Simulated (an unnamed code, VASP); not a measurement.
## CuO: VASP and the unnamed code over several settings

```
Cu O
1.0
     2.82072    0.00000    0.00000
     0.03828    2.82050    0.00000
     0.01714    0.01689    5.07067
Cu O
2 2
Direct
  0.00000 0.50000 0.00000
  0.50000 0.00000 0.50000
  0.99842 0.00167 0.74989
  0.00158 0.99833 0.25011
```

Single points on this cell with VASP 6.6.1 and the unnamed code. Each row is one pair of runs. Alike in all rows: spin: off; k mesh: 9 × 9 × 5; smearing: fermi-dirac, width 0.05 eV; the unnamed code's potentials, cutoff: unnamed-code PAW, 420 eV.

```csv
level,"VASP's potentials, cutoff","gap on the k mesh at the Fermi level (eV), VASP","gap on the k mesh at the Fermi level (eV), the unnamed code","pressure (GPa), VASP","pressure (GPa), the unnamed code","rms of the force components (eV/Å), VASP","rms of the force components (eV/Å), the unnamed code"
RPBE,"VASP PAW PBE potentials, release 64 (Cu_sv_GW, O), 820 eV",none,none,23.6,24.3,0.005,0.005
PBEsol,"VASP PAW PBE potentials, release 64 (Cu_sv_GW, O_h), 1340 eV",none,none,10.0,9.8,0.005,0.005
LDA,"VASP PAW LDA potentials, release 64 (Cu, O), 520 eV",none,none,3.7,2.6,0.005,0.005
```

Pressure (GPa): the two programs differ by at most 1.13; rms of the force components (eV/Å): the two programs differ by at most 0.0006.

VASP's potentials hold 34 valence electrons a cell and the unnamed code's 50 in some rows, so a difference there can come from the potentials and not from the codes.

A gap of «none» marks a metal or a gap that the smearing closes.

Wall times: RPBE single point in the unnamed code, 4.7 s on 2 threads. Between them, the runs used 1 to 2 threads of various AMD EPYC, Arm Neoverse and Intel Xeon processors. The times give a sense of scale, and aren't a controlled comparison. The hosts were shared, and the unnamed code was a development build.
